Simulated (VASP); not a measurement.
# Zn2O: single point with PBE

Zn2O:

```
Zn O
1.0
    -1.95028    1.95028    4.90225
     1.95028   -1.95028    4.90225
     1.95028    1.95028   -4.90225
Zn O
4 2
Cartesian
  0.0000 0.0000 2.0256
  0.0000 1.9503 4.4767
  0.0000 1.9503 0.4255
  0.0000 0.0000 7.7789
  0.0000 0.0000 0.0000
  0.0000 1.9503 2.4511
```

```json
{
  "Program": "VASP 6.6.1",
  "Task": "single point",
  "Functional": "PBE",
  "Potentials or basis": "VASP PAW PBE potentials, release 64 (Zn, O)",
  "Cutoff": "520 eV",
  "k mesh": "6 × 6 × 6",
  "Occupations": "gaussian, width 0.1 eV",
  "Spin": "no spin polarisation",
  "Dipole correction": "no",
  "Further INCAR settings": "ALGO = Normal; EDIFF = 1e-06; NBANDS = 39"
}
```

| Quantity | Value |
| --- | --- |
| Pressure | 27.3 GPa |
| Largest force | 1.749 eV/Å |
| Band gap on the k mesh | zero (bands 30 and 31 overlap by 1.06 eV) |

Forces in eV/Å, atoms in the order of the input:
```
Zn   0.000  0.000  1.749
Zn   0.000  0.000  1.749
Zn   0.000  0.000 -1.749
Zn   0.000  0.000 -1.749
O    0.000  0.000  0.000
O    0.000  0.000  0.000
```

Stress tensor (GPa, compression positive):
```
26.12  0.00  0.00
 0.00 26.12  0.00
 0.00  0.00 29.67
```

Levels at points of the mesh, in eV from the Fermi level:
| k point | band 26 | band 27 | band 28 | band 29 | band 30 | band 31 | band 32 | band 33 | band 34 | band 35 |
| --- | --- | --- | --- | --- | --- | --- | --- | --- | --- | --- |
| (0.00, 0.00, 0.00) | -5.64 | -5.64 | -5.29 | -4.20 | -1.08 | 1.83 | 2.79 | 4.08 | 4.48 | 4.48 |
| (0.50, 0.00, 0.00) | -5.76 | -5.13 | -4.85 | -1.96 | -0.75 | 0.18 | 1.65 | 3.24 | 3.90 | 4.92 |
| (0.50, 0.50, 0.00) | -5.96 | -4.89 | -4.89 | -1.70 | -1.70 | 1.81 | 1.81 | 2.58 | 2.58 | 4.97 |
| (0.50, 0.50, 0.50) | -6.03 | -5.28 | -5.28 | -2.72 | -2.72 | 2.07 | 2.07 | 4.00 | 4.00 | 5.95 |

It took 76 s on 1 thread of Intel(R) Xeon(R) 6975P-C (Granite Rapids), on a shared host, peak memory 0.27 GiB.

Caveat: the cell stands under pressure; forces of over 1 eV/Å act on the atoms, so gaps and moduli don't describe the material at rest.
